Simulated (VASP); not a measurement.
# CrO2 (P4_2/mnm) in VASP: single point with r2SCAN

Aim: the single point of CrO2 with r2SCAN.

Everything below comes from runs of VASP 6.6.1. Logs are shortened: lines on timing, memory, paths and dates and some standing lists are left out, and cuts for length are marked.

## (1) The cell of the first run

The structure is tetragonal, space group P4_2/mnm (No. 136). Conventional cell: a = 4.403 Å, b = 4.403 Å, c = 2.913 Å, α = 90.00°, β = 90.00°, γ = 90.00°. Cr (site symmetry mmm) has 6 O at 1.89 to 1.91 Å within 2.5 Å. Within 2.5 Å of O (site symmetry m2m) lie 3 Cr at 1.89 to 1.91 Å and 1 O at 2.46 Å.

## (2) Single point, r2SCAN

Input file POSCAR:

```
CrO2
1.0
    4.4030649854      0.0000000000      0.0000000000
    0.0000000000      4.4030649854      0.0000000000
    0.0000000000      0.0000000000      2.9128415364
Cr O
2 4
Direct
    0.0000000000      0.0000000000      0.0000000000
    0.5000000000      0.5000000000      0.5000000000
    0.3027490062      0.3027490062      0.0000000000
    0.1972509938      0.8027490062      0.5000000000
    0.6972509938      0.6972509938      0.0000000000
    0.8027490062      0.1972509938      0.5000000000
```

Input file INCAR.step1:

```
SYSTEM = CrO2
PREC     = Accurate       ! precision mode
ENCUT    = 520            ! plane-wave cutoff, eV
ISMEAR   = 0              ! smearing method
SIGMA    = 0.05           ! smearing width, eV
LREAL    = .False.        ! projectors in reciprocal space
LASPH    = .True.         ! aspherical terms in the spheres
NELM     = 80             ! most SCF steps
NBANDS   = 33             ! bands
GGA      = PE             ! functional
ALGO     = Normal         ! electronic algorithm
EDIFF    = 1E-4           ! SCF threshold, eV
LWAVE    = .True.         ! write WAVECAR
LCHARG   = .False.        ! write CHGCAR
```

Input file INCAR.step2:

```
SYSTEM = CrO2
PREC     = Accurate       ! precision mode
ENCUT    = 520            ! plane-wave cutoff, eV
EDIFF    = 1E-6           ! SCF threshold, eV
ISMEAR   = 0              ! smearing method
SIGMA    = 0.05           ! smearing width, eV
LREAL    = .False.        ! projectors in reciprocal space
LASPH    = .True.         ! aspherical terms in the spheres
NELM     = 80             ! most SCF steps
ALGO     = Normal         ! electronic algorithm
ISIF     = 2              ! what is computed and relaxed
LWAVE    = .False.        ! write WAVECAR
LCHARG   = .False.        ! write CHGCAR
METAGGA  = R2SCAN         ! meta-GGA
LMIXTAU  = .True.       
NBANDS   = 33             ! bands
ISTART   = 1
```

Input file KPOINTS:

```
regular mesh
0
Gamma
  6 6 10
  0 0 0
```

Potentials or basis: VASP PAW PBE potentials, release 64 (Cr_pv, O).

The run is started by

```
cat potpaw_PBE.64/Cr_pv/POTCAR potpaw_PBE.64/O/POTCAR > POTCAR
cp INCAR.step1 INCAR
mpirun -np 1 vasp_std > vasp.out
cp INCAR.step2 INCAR
mpirun -np 1 vasp_std > vasp.out
```

OUTCAR:

```text
SYSTEM = CrO2
   PREC = Accurate
   ENCUT = 520
   EDIFF = 1E-6
   ISMEAR = 0
   LREAL = .False.
   LASPH = .True.
   NELM = 80
   ISIF = 2
   METAGGA = R2SCAN
   ISTART = 1

 ion  position               nearest neighbor table
   1  0.000  0.000  0.000-   3 1.89   5 1.89   4 1.91   6 1.91   4 1.91   6 1.91
   2  0.500  0.500  0.500-   4 1.89   6 1.89   5 1.91   3 1.91   3 1.91   5 1.91
   3  0.303  0.303  0.000-   1 1.89   2 1.91   2 1.91
   4  0.197  0.803  0.500-   2 1.89   1 1.91   1 1.91
   5  0.697  0.697  0.000-   1 1.89   2 1.91   2 1.91
   6  0.803  0.197  0.500-   2 1.89   1 1.91   1 1.91

  LATTYP: Found a simple tetragonal cell.
 ALAT       =     4.4030649854
 C/A-ratio  =     0.6615486135

  Lattice vectors:

 A1 = (   4.4030649854,   0.0000000000,   0.0000000000)
 A2 = (   0.0000000000,   4.4030649854,   0.0000000000)
 A3 = (   0.0000000000,   0.0000000000,   2.9128415364)

Analysis of symmetry for initial positions (statically):
=====================================================================
 Subroutine PRICEL returns:
 Original cell was already a primitive cell.

 Routine SETGRP: Setting up the symmetry group for a
 simple tetragonal supercell.

 Subroutine GETGRP returns: Found 16 space group operations
 (whereof  8 operations were pure point group operations)
 out of a pool of 16 trial point group operations.

The static configuration has the point symmetry D_2h.
 The point group associated with its full space group is D_4h.

Analysis of symmetry for dynamics (positions and initial velocities):
=====================================================================
 Subroutine PRICEL returns:
 Original cell was already a primitive cell.

 Routine SETGRP: Setting up the symmetry group for a
 simple tetragonal supercell.

 Subroutine GETGRP returns: Found 16 space group operations
 (whereof  8 operations were pure point group operations)
 out of a pool of 16 trial point group operations.

The dynamic configuration has the point symmetry D_2h.
 The point group associated with its full space group is D_4h.

 Subroutine INISYM returns: Found 16 space group operations
 (whereof  8 operations are pure point group operations),
 and found     1 'primitive' translations

----------------------------------------------------------------------------------------

                                     Primitive cell

  volume of cell :      56.4712

  direct lattice vectors                    reciprocal lattice vectors
     4.403064985  0.000000000  0.000000000     0.227114522  0.000000000  0.000000000
     0.000000000  4.403064985  0.000000000     0.000000000  0.227114522  0.000000000
     0.000000000  0.000000000  2.912841536     0.000000000  0.000000000  0.343307381

  length of vectors
     4.403064985  4.403064985  2.912841536     0.227114522  0.227114522  0.343307381

  position of ions in fractional coordinates (direct lattice)
     0.000000000  0.000000000  0.000000000
     0.500000000  0.500000000  0.500000000
     0.302749006  0.302749006  0.000000000
     0.197250994  0.802749006  0.500000000
     0.697250994  0.697250994  0.000000000
     0.802749006  0.197250994  0.500000000

  ion indices of the primitive-cell ions
   primitive index   ion index
                 1           1
                 2           2
                 3           3
                 4           4
                 5           5
                 6           6

----------------------------------------------------------------------------------------

 KPOINTS: regular mesh

Automatic generation of k-mesh.
 Grid dimensions read from file:
 generate k-points for:    6    6   10

 Generating k-lattice:

  Cartesian coordinates                     Fractional coordinates (reciprocal lattice)
     0.037852420  0.000000000  0.000000000     0.166666667  0.000000000  0.000000000
     0.000000000  0.037852420  0.000000000     0.000000000  0.166666667  0.000000000
     0.000000000  0.000000000  0.034330738     0.000000000  0.000000000  0.100000000

  Length of vectors
     0.037852420  0.037852420  0.034330738

  Shift w.r.t. Gamma in fractional coordinates (k-lattice)
     0.000000000  0.000000000  0.000000000

 Subroutine IBZKPT returns following result:
 ===========================================

 Found     60 irreducible k-points:

 Following reciprocal coordinates:
            Coordinates               Weight
  0.000000  0.000000  0.000000      1.000000
  0.166667  0.000000  0.000000      4.000000
  0.333333  0.000000  0.000000      4.000000
  0.500000  0.000000  0.000000      2.000000
  0.166667  0.166667  0.000000      4.000000
  0.333333  0.166667  0.000000      8.000000
[... 16 lines left out ...]
  0.333333  0.000000  0.200000      8.000000
  0.500000  0.000000  0.200000      4.000000
 [... further k-points ...]
   k-points           NKPTS =     60   k-points in BZ     NKDIM =     60   number of bands    NBANDS=     33
   number of dos      NEDOS =    301   number of ions     NIONS =      6
   total plane-waves  NPLWV =  31104
   dimension x,y,z NGX =    36 NGY =   36 NGZ =   24
   dimension x,y,z NGXF=    72 NGYF=   72 NGZF=   48
   ions per type =               2   4
   NGX,Y,Z   is equivalent  to a cutoff of  13.59, 13.59, 13.70 a.u.
   NGXF,Y,Z  is equivalent  to a cutoff of  27.18, 27.18, 27.40 a.u.
 SYSTEM =  CrO2
   PREC   = accura    normal or accurate (medium, high low for compatibility)
   ISTART =      1    job   : 0-new  1-cont  2-samecut
   ICHARG =      0    charge: 1-file 2-atom 10-const
   ISPIN  =      1    spin polarized calculation?
   LNONCOLLINEAR =      F non collinear calculations
   LSORBIT =      F    spin-orbit coupling
   LASPH  =      T    aspherical Exc in radial PAW
   ENCUT  =  520.0 eV  38.22 Ry    6.18 a.u.   8.19  8.19  5.42*2*pi/ulx,y,z
   NELM   =     80;   NELMIN=  2; NELMDL=  0     # of ELM steps
   EDIFF  = 0.1E-05   stopping-criterion for ELM
   LREAL  =      F    real-space projection
   EDIFFG = 0.1E-04   stopping-criterion for IOM
   NSW    =      0    number of steps for IOM
   IBRION =     -1    ionic relax: 0-MD 1-quasi-New 2-CG
   NFREE  =      0    steps in history (QN), initial steepest desc. (CG)
   ISIF   =      2    stress and relaxation
   ISYM   =      2    0-nonsym 1-usesym 2-fastsym
   POTIM  = 0.5000    time-step for ionic-motion
   TEBEG  =    0.0;   TEEND  =   0.0 temperature during run
   PSTRESS=    0.0 pullay stress
   NELECT =      48.0000    total number of electrons
   NUPDOWN=      -1.0000    fix difference up-down
   EMIN   =  10.00;   EMAX   =-10.00  energy-range for DOS
   EFERMI =   0.00;   METHOD = LEGACY
   ISMEAR =     0;   SIGMA  =   0.05  broadening in eV -4-tet -1-fermi 0-gaus
   EFERMI_NEDOS =   21; number of points for ismear=-14 and -15
   IALGO  =     38    algorithm
   IMIX   =      4    mixing-type and parameters
     AMIX     =   0.40;   BMIX     =  1.00
     AMIX_MAG =   1.60;   BMIX_MAG =  1.00
  volume/ion in A,a.u.               =       9.41        63.51
  Fermi-wavevector in a.u.,A,eV,Ry     =   1.550766  2.930523 32.720307  2.404875
  Thomas-Fermi vector in A             =   2.655382
   LORBIT       =      0    0 simple, 1 ext, 2 COOP (PROOUT), +10 PAW based schemes
   METAGGA = R2SCAN    functional components
   LHFCALC =     F    Hartree Fock is set to
   AEXX    =    0.0000 exact exchange contribution
   IVDW    =     0    specifies the selected vdW correction
   LEPSILON=     F    determine dielectric tensor
   LRPA    =     F    only Hartree local field effects (RPA)
 non-spin polarized calculation
 Gauss-broadening in eV      SIGMA  =   0.05
  energy-cutoff  :      520.00
  volume of cell :       56.47
 maximum number of plane-waves:      1540
 NGX is ok and might be reduce to    36
   NGX = 17   NGY = 17   NGZ = 11

 number of electron      48.0000005 magnetization

 Free energy of the ion-electron system (eV)
  ---------------------------------------------------
  ext. energy  EPLUGINS =         0.00000000
  ---------------------------------------------------
  free energy    TOTEN  =       -64.73519294 eV

  energy without entropy =      -64.72713565  energy(sigma->0) =      -64.73116429

 E-fermi :   5.8834     XC(G=0): -12.8257

 val. band max:        5.8754082942   @ k =   0.3333   0.0000   0.4000
 cond. band min:       5.8921526121   @ k =   0.1667   0.0000   0.4000
 fundamental gap:      0.0167443179
 Fermi energy:         5.8834147629

 k-point     1 :       0.0000    0.0000    0.0000
  band No.  band energies     occupation
      1     -39.9852      2.00000
      2     -39.9852      2.00000
      3     -39.9799      2.00000
      4     -39.9635      2.00000
      5     -39.9147      2.00000
      6     -39.9147      2.00000
[... 25 lines left out ...]
     32       9.8682      0.00000
     33      11.0755      0.00000

 k-point     2 :       0.1667    0.0000    0.0000
  band No.  band energies     occupation
      1     -39.9821      2.00000
      2     -39.9819      2.00000
      3     -39.9788      2.00000
      4     -39.9646      2.00000
      5     -39.9182      2.00000
      6     -39.9180      2.00000
[... 25 lines left out ...]
     32       9.7683      0.00000
     33       9.7981      0.00000

 k-point     3 :       0.3333    0.0000    0.0000
  band No.  band energies     occupation
      1     -39.9758      2.00000
      2     -39.9746      2.00000
      3     -39.9742      2.00000
      4     -39.9676      2.00000
      5     -39.9264      2.00000
      6     -39.9259      2.00000
[... 25 lines left out ...]
     32       9.5751      0.00000
     33      10.4145      0.00000

 k-point     4 :       0.5000    0.0000    0.0000
  band No.  band energies     occupation
      1     -39.9717      2.00000
      2     -39.9717      2.00000
      3     -39.9694      2.00000
      4     -39.9694      2.00000
      5     -39.9314      2.00000
      6     -39.9314      2.00000
[... 673 lines left out ...]
     32       9.1160      0.00000
     33       9.3167      0.00000

 k-point    23 :       0.3333    0.0000    0.2000
  band No.  band energies     occupation
      1     -40.0376      2.00000
      2     -40.0309      2.00000
      3     -39.9615      2.00000
      4     -39.9610      2.00000
      5     -39.9217      2.00000
      6     -39.9214      2.00000
[... 25 lines left out ...]
     32       8.7519      0.00000
     33       9.4688      0.00000

 k-point    24 :       0.5000    0.0000    0.2000
  band No.  band energies     occupation
      1     -40.0348      2.00000
      2     -40.0348      2.00000
      3     -39.9573      2.00000
      4     -39.9573      2.00000
      5     -39.9252      2.00000
      6     -39.9252      2.00000
[... 25 lines left out ...]
     32       8.6128      0.00000
     33      10.0007      0.00000

 [... further k-points ...]
[... 5 lines left out ...]
  --------------------------------------------------------------------------------------
  -------------------------------------------------------------------------------------
  Total       -0.1725342     -0.1725342     -8.4992844     -0.0000000      0.0000000      0.0000000
  in kB       -4.8950690     -4.8950690   -241.1381341     -0.0000000      0.0000000      0.0000000
  external PRESSURE =     -83.6427574 kB  Pullay stress =       0.0000000 kB

 VOLUME and BASIS-vectors are now :
 -----------------------------------------------------------------------------
  energy-cutoff  :      520.00
  volume of cell :       56.47
      direct lattice vectors                 reciprocal lattice vectors
     4.403064985  0.000000000  0.000000000     0.227114522  0.000000000  0.000000000
     0.000000000  4.403064985  0.000000000     0.000000000  0.227114522  0.000000000
     0.000000000  0.000000000  2.912841536     0.000000000  0.000000000  0.343307381

 POSITION                                       TOTAL-FORCE (eV/Angst)
 -----------------------------------------------------------------------------------
      0.00000      0.00000      0.00000         0.000000      0.000000     -0.000000
      2.20153      2.20153      1.45642         0.000000      0.000000     -0.000000
      1.33302      1.33302      0.00000        -0.367424     -0.367424     -0.000000
      0.86851      3.53456      1.45642         0.367424     -0.367424     -0.000000
      3.07004      3.07004      0.00000         0.367424      0.367424      0.000000
      3.53456      0.86851      1.45642        -0.367424      0.367424     -0.000000
 -----------------------------------------------------------------------------------
    total drift:                                0.000000      0.000000     -0.000000

  FREE ENERGIE OF THE ION-ELECTRON SYSTEM (eV)
  ---------------------------------------------------
  free  energy   TOTEN  =       -64.7351929394 eV

  energy  without entropy=      -64.7271356465  energy(sigma->0) =      -64.73116429
```

It used 870 s of CPU time on 1 thread of AMD EPYC 7R13 Processor (Zen 3), on a shared host.

What came out:

```yaml
Free_energy: -64.7352 eV
Pressure: -8.4 GPa
Largest_force: 0.520 eV/Å
Band_gap_on_the_k_mesh: zero (band 24 reaches 6.05 eV, above the bottom of band 25 at 5.48 eV)
```

Forces on the atoms (eV/Å):
```
Cr   0.000  0.000  0.000
Cr   0.000  0.000  0.000
O   -0.367 -0.367  0.000
O    0.367 -0.367  0.000
O    0.367  0.367  0.000
O   -0.367  0.367  0.000
```

Levels at points of the mesh, in eV from the Fermi level:
```csv
k point,band 22,band 23,band 24,band 25,band 26,band 27
"(0.00, 0.00, 0.00)",-1.40,-0.81,-0.47,-0.41,-0.41,-0.35
"(0.50, 0.00, 0.00)",-2.25,-0.13,-0.13,0.25,0.25,0.91
"(0.50, 0.50, 0.00)",-2.75,-0.74,-0.74,-0.38,-0.38,1.31
"(0.00, 0.00, 0.50)",-3.24,0.12,0.12,0.52,0.52,1.15
"(0.50, 0.00, 0.50)",-2.59,-0.68,-0.68,0.12,0.12,1.37
"(0.50, 0.50, 0.50)",-2.24,0.14,0.14,0.19,0.19,0.55
```

Caveat: the PAW data sets were made with another functional, which shifts forces and pressure a little; the run has no spin polarisation; semilocal functionals often make such compounds metallic where correlation or magnetic order opens a gap, which also shifts bond lengths. Spin polarisation is off, so any magnetic state and its effect on volume and gap are missing.
